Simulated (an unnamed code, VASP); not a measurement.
Te in VASP and in the unnamed code

```xyz
2
Lattice="3.7272 0.0000 0.0000 -1.8636 3.2278 0.0000 0.0000 0.0000 6.0494" Properties=species:S:1:pos:R:3 pbc="T T T"
Te    0.0000    2.1519    1.5123
Te    1.8636    1.0759    4.5370
```

Alike in both runs: task relaxation of cell and atoms; functional PBE; k mesh 6 × 6 × 4; occupations gaussian, width 0.1 eV; no spin polarisation.

|  | VASP | unnamed code |
| --- | --- | --- |
| version | VASP 6.6.1 | unnamed code |
| potentials or method | VASP PAW PBE potentials, release 64 (Te), cutoff 600 eV | scalar-relativistic, plane waves, PAW |
| valence electrons in the cell | 12 | 32 |

```tsv
	VASP	unnamed code	unnamed code less VASP
gap on the k mesh at the Fermi level, each at its own relaxed structure (eV)	none	none	-
relaxed volume (Å³/atom)	30.77	30.73	-0.040
relaxed cell length with the largest relative difference (Å)	3.978	3.974	-0.0044
```

A gap of «none» marks a metal or a gap that the smearing closes. VASP's potentials hold 12 valence electrons a cell and the unnamed code's 32, so a difference there can come from the potentials and not from the codes.

Neither program's run includes spin-orbit coupling. Noted on VASP's run: the volume moved by over 15 %.
